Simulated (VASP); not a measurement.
Here is a VASP 6.6.1 calculation.

The input INCAR:

```
PREC = Accurate
ENCUT = 520
EDIFF = 1E-6
ISMEAR = 0
SIGMA = 0.05
LREAL = False
LASPH = True
NELM = 150
ALGO = Normal
ISIF = 2
LWAVE = False
LCHARG = True
LMAXMIX = 4
LDAU = True
LDAUTYPE = 2
LDAUL = 2 -1
LDAUU = 3.3 0
LDAUJ = 0 0
LDAUPRINT = 1
GGA = PE
LELF = True
LVHAR = True
NBANDS = 14
```

File KPOINTS:

```
Automatic mesh
0
Gamma
  10 10 10
```

File POSCAR:

```
CoO
1.0
    0.0000000000      2.1315016559      2.1315016559
    2.1315016559      0.0000000000      2.1315016559
    2.1315016559      2.1315016559      0.0000000000
Co O
1 1
Direct
    0.0000000000      0.0000000000      0.0000000000
    0.5000000000      0.5000000000      0.5000000000
```

Potentials or basis: VASP PAW PBE potentials, release 64 (Co, O).

Command:

```sh
$ cat potpaw_PBE.64/Co/POTCAR potpaw_PBE.64/O/POTCAR > POTCAR
$ mpirun -np 1 vasp_std > vasp.out
```

(1) Estimate the pressure.

Results:

(1) -19.9 GPa.

Caveat: an odd number of electrons without spin polarisation forces a metal; a magnetic or distorted state may lie lower; the run has no spin polarisation; U without spin polarisation on a metal has little footing.

Cost: the PBE+U single point behind this (2 atoms in its input) took 10 s of wall time on one MPI rank of AMD EPYC 7R13. The host was shared, so the time is rough.
